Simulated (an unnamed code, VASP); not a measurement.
**CoSi: VASP beside the unnamed code**

```
CELL_PARAMETERS angstrom
0.00000 2.66531 2.66531
2.66531 0.00000 2.66531
2.66531 2.66531 0.00000
ATOMIC_POSITIONS crystal
Co 0.00000 0.00000 0.00000
Co 0.50000 0.50000 0.50000
Si 0.25000 0.25000 0.25000
Si 0.75000 0.75000 0.75000
```

Change from the starting cell: volume scaled by 0.88.

Alike in both runs: task relaxation of cell and atoms; functional RPBE; k mesh 9 × 9 × 9; occupations gaussian, width 0.01 eV; collinear spin; Hubbard terms Co d U = 6.0 eV.

|  | VASP | unnamed code |
| --- | --- | --- |
| version | VASP 6.6.1 | unnamed code |
| potentials or method | VASP PAW PBE potentials, release 64 (Co, Si), cutoff 600 eV | all-electron LAPW, scalar-relativistic |

```csv
,VASP,unnamed code,unnamed code less VASP
"gap on the k mesh at the Fermi level, each at its own relaxed structure (eV)",none,none,-
net moment per atom (μB),0.92,0.49,-0.435
size of the moment on the site where the two differ most (μB),1.92,0.45,-1.468
relaxed volume (Å³/atom),13.98,11.53,-2.443
relaxed length of the cell vector where the two differ most in proportion (Å),4.292,4.026,-0.2662
```

The net moments are unlike, so the other rows may belong to different states. VASP's potentials were made for PBE, not for RPBE. Site moments also hang on the region over which each program counts them. The programs project onto different local orbitals, so the same U acts differently, and such runs can settle in different states. A gap of «none» marks a metal or a gap that the smearing closes. The unnamed code ran all-electron here, and VASP with PAW potentials.

Noted on VASP's run: the volume moved by over 15 %. Noted on the unnamed code's run: the k mesh is thin for a metal, which can move the energy by tens of meV per atom; the magnetic state may not be the lowest; the volume moved by over 15 %; U is the effective U less J, on atomic orbitals that reach past the spheres.

Cost of the runs:

|  | VASP | unnamed code |
| --- | --- | --- |
| wall time | not given | 5.8 min |
| run on | 1 core | 4 threads |
| processor | AMD EPYC 7R13 (Zen 3) | Arm Neoverse N1 |
| launch command | `mpirun -np 1 vasp_std > vasp.out` | `dft run input.yaml --threads 4 --pin off --max-ram 12288MiB --backend cpu --events-out ev --progress --plain --runs-dir out` |

Each time is that of a single run on a shared host, so it is rough. The unnamed code's time covers its whole relaxation, of 9 steps. The unnamed code was a development build.
